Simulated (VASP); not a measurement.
# BeTe (F-43m) in VASP: a series of runs, part 2 of 2

VASP 6.6.1. Earlier steps stand in the parts before.

## (3) Elastic constants, PBEsol

This run uses another cell than the first one, of 22.02 Å³/atom.

INCAR

```
ALGO = Normal
EDIFF = 1E-8
ENCUT = 600
GGA = PS
IBRION = 6
ISIF = 3
ISMEAR = 0
LASPH = T
LCHARG = F
LREAL = F
LWAVE = F
NBANDS = 11
NELM = 80
NFREE = 2
NSW = 1
POTIM = 0.015
PREC = Accurate
SIGMA = 0.01
```

KPOINTS

```
k-points
0
Gamma
  8 8 8
```

POSCAR

```
BeTe
1.0
    0.0000000000      2.8027739155      2.8027739155
    2.8027739155      0.0000000000      2.8027739155
    2.8027739155      2.8027739155      0.0000000000
Be Te
1 1
Direct
    0.0000000000      0.0000000000      0.0000000000
    0.7500000000      0.7500000000      0.7500000000
```

Potentials or basis: VASP PAW PBE potentials, release 64 (Be, Te).

Run with:

```sh
$ cat potpaw_PBE.64/Be/POTCAR potpaw_PBE.64/Te/POTCAR > POTCAR
$ mpirun -np 1 vasp_std > vasp.out
```

OUTCAR:

```text
EDIFF = 1E-8
   ENCUT = 600
   GGA = PS
   IBRION = 6
   ISIF = 3
   ISMEAR = 0
   LASPH = T
   LREAL = F
   NELM = 80
   NFREE = 2
   NSW = 1
   POTIM = 0.015
   PREC = Accurate

 ion  position               nearest neighbor table
   1  0.000  0.000  0.000-   2 2.43   2 2.43   2 2.43   2 2.43
   2  0.750  0.750  0.750-   1 2.43   1 2.43   1 2.43   1 2.43

  LATTYP: Found a face centered cubic cell.
 ALAT       =     5.6055478310

  Lattice vectors:

 A1 = (   0.0000000000,   2.8027739155,   2.8027739155)
 A2 = (   2.8027739155,   0.0000000000,   2.8027739155)
 A3 = (   2.8027739155,   2.8027739155,   0.0000000000)

Analysis of symmetry for initial positions (statically):
=====================================================================
 Subroutine PRICEL returns:
 Original cell was already a primitive cell.

 Routine SETGRP: Setting up the symmetry group for a
 face centered cubic supercell.

 Subroutine GETGRP returns: Found 24 space group operations
 (whereof 24 operations were pure point group operations)
 out of a pool of 48 trial point group operations.

The static configuration has the point symmetry T_d .

Analysis of symmetry for dynamics (positions and initial velocities):
=====================================================================
 Subroutine PRICEL returns:
 Original cell was already a primitive cell.

[... 699 lines left out ...]
  Total        0.0617429      0.0633148      0.0633148      0.0000000     -0.0767115      0.0000000
  in kB        2.2464855      2.3036771      2.3036771      0.0000000     -2.7911095      0.0000000
  external PRESSURE =       2.2846132 kB  Pullay stress =       0.0000000 kB
[... 17 lines left out ...]
  FREE ENERGIE OF THE ION-ELECTRON SYSTEM (eV)
  ---------------------------------------------------
  free  energy   TOTEN  =        -8.2150952829 eV

  energy  without entropy=       -8.2150952829  energy(sigma->0) =       -8.21509528

 INTERNAL STRAIN TENSORS FROM STRAINED CELLS
 ============================================

 INTERNAL STRAIN TENSOR FOR ION    1 for displacements in x,y,z  (eV/Angst):
          X           Y           Z          XY          YZ          ZX
  --------------------------------------------------------------------------------
  x    -0.00000     0.00000     0.00000     0.00000    -5.10793    -0.00000
  y    -0.00000    -0.00000     0.00000     0.00000    -0.00000    -5.10796
  z    -0.00000     0.00000    -0.00000    -5.10789     0.00000     0.00000

 INTERNAL STRAIN TENSORS FROM DISPLACED ATOMS
 ============================================

 INTERNAL STRAIN TENSOR FOR ION    1 for displacements in x,y,z  (eV/Angst):
          X           Y           Z          XY          YZ          ZX
  --------------------------------------------------------------------------------
  x     0.00000     0.00000     0.00000     0.00000    -5.10898     0.00000
  y     0.00000     0.00000     0.00000     0.00000     0.00000    -5.10898
  z     0.00000     0.00000     0.00000    -5.10898     0.00000     0.00000

 INTERNAL STRAIN TENSOR FOR ION    2 for displacements in x,y,z  (eV/Angst):
          X           Y           Z          XY          YZ          ZX
  --------------------------------------------------------------------------------
  x     0.00000     0.00000     0.00000     0.00000     5.11645     0.00000
  y    -0.00000    -0.00000    -0.00000     0.00000     0.00000     5.11645
  z     0.00000     0.00000     0.00000     5.11645     0.00000     0.00000

 Eigenvectors and eigenvalues of the dynamical matrix
 ----------------------------------------------------

   1 f  =   14.200581 THz    89.224884 2PiTHz  473.680408 cm-1    58.728859 meV
             X         Y         Z           dx          dy          dz
      0.000000  0.000000  0.000000    -0.966451    0.000000    0.000000
      4.204161  4.204161  4.204161     0.256852    0.000000    0.000000
[... 21 lines left out ...]
   6 f/i=    0.000049 THz     0.000307 2PiTHz    0.001629 cm-1     0.000202 meV
             X         Y         Z           dx          dy          dz
      0.000000  0.000000  0.000000     0.000000   -0.160772   -0.200313
      4.204161  4.204161  4.204161     0.000000   -0.604931   -0.753714

--------------------------------------------------------------------------------------------------------

 ELASTIC MODULI CONTR FROM IONIC RELAXATION (kBar)
 Direction    XX          YY          ZZ          XY          YZ          ZX
 --------------------------------------------------------------------------------
 XX          -0.0000     -0.0000     -0.0000     -0.0000     -0.0000      0.0000
 YY          -0.0000     -0.0000     -0.0000     -0.0000     -0.0000      0.0000
 ZZ          -0.0000     -0.0000     -0.0000     -0.0000     -0.0000      0.0000
 XY          -0.0000     -0.0000     -0.0000   -136.9260     -0.0000     -0.0000
 YZ          -0.0000     -0.0000     -0.0000     -0.0000   -136.9260      0.0000
 ZX           0.0000      0.0000      0.0000     -0.0000      0.0000   -136.9260
 --------------------------------------------------------------------------------

 TOTAL ELASTIC MODULI (kBar)
 Direction    XX          YY          ZZ          XY          YZ          ZX
 --------------------------------------------------------------------------------
 XX        1006.5854    411.0518    411.0518      0.0000      0.0000      0.0000
 YY         411.0518   1006.5854    411.0518      0.0000      0.0000      0.0000
 ZZ         411.0518    411.0518   1006.5854      0.0000     -0.0000      0.0000
 XY           0.0000      0.0000      0.0000    505.8674     -0.0000     -0.0000
 YZ           0.0000      0.0000     -0.0000     -0.0000    505.8674      0.0000
 ZX           0.0000      0.0000      0.0000     -0.0000      0.0000    505.8674
 --------------------------------------------------------------------------------
```

OSZICAR:

```text
N       E                     dE             d eps       ncg     rms          rms(c)
DAV:   1     0.204538911028E+02    0.20454E+02   -0.36192E+03   638   0.660E+02
DAV:   2    -0.713485951141E+01   -0.27589E+02   -0.26158E+02   817   0.100E+02
[... 184 lines left out ...]
DAV:   1    -0.821459026347E+01    0.50501E-03   -0.27862E-01  2126   0.240E+00    0.122E-01
DAV:   2    -0.821512122245E+01   -0.53096E-03   -0.62345E-03  2516   0.502E-01    0.659E-02
DAV:   3    -0.821509547694E+01    0.25746E-04   -0.11257E-04  2685   0.679E-02    0.250E-02
DAV:   4    -0.821509534978E+01    0.12715E-06   -0.53298E-06  2589   0.150E-02    0.133E-02
DAV:   5    -0.821509527795E+01    0.71831E-07   -0.65550E-07  2430   0.449E-03    0.271E-03
DAV:   6    -0.821509528288E+01   -0.49248E-08   -0.61126E-08  2560   0.155E-03
  17 F= -.82150953E+01 E0= -.82150953E+01  d E =-.635546E-50
```

Wall time 5.8 min (1 thread of AMD EPYC 7R13 (Zen 3), shared host); peak memory 0.27 GiB.

What came out:

| Property | Result |
| --- | --- |
| Elastic constants C11, C12, C44 | 101, 41, 51 GPa |
| Voigt bulk modulus | 61 GPa |
| Highest phonon frequency at Γ, LO-TO splitting left out | 474 cm⁻¹ |

Phonon frequencies in cm⁻¹ (negative: imaginary):
| q point | frequencies |
| --- | --- |
| (0.000, 0.000, 0.000) | 0 0 0 474 474 474 |

Elastic tensor in Voigt notation (GPa, in the Cartesian axes of the cell as first typed):
```
101  41  41   0   0   0
 41 101  41   0   0   0
 41  41 101   0   0   0
  0   0   0  51   0   0
  0   0   0   0  51   0
  0   0   0   0   0  51
```

Clamped-ion elastic tensor (GPa):
```
101  41  41   0   0   0
 41 101  41   0   0   0
 41  41 101   0   0   0
  0   0   0  64   0   0
  0   0   0   0  64   0
  0   0   0   0   0  64
```

Caveat: the PAW data sets were made with another functional, which shifts forces and pressure a little; spin-orbit coupling is left out, which moves the levels of the heavy elements.
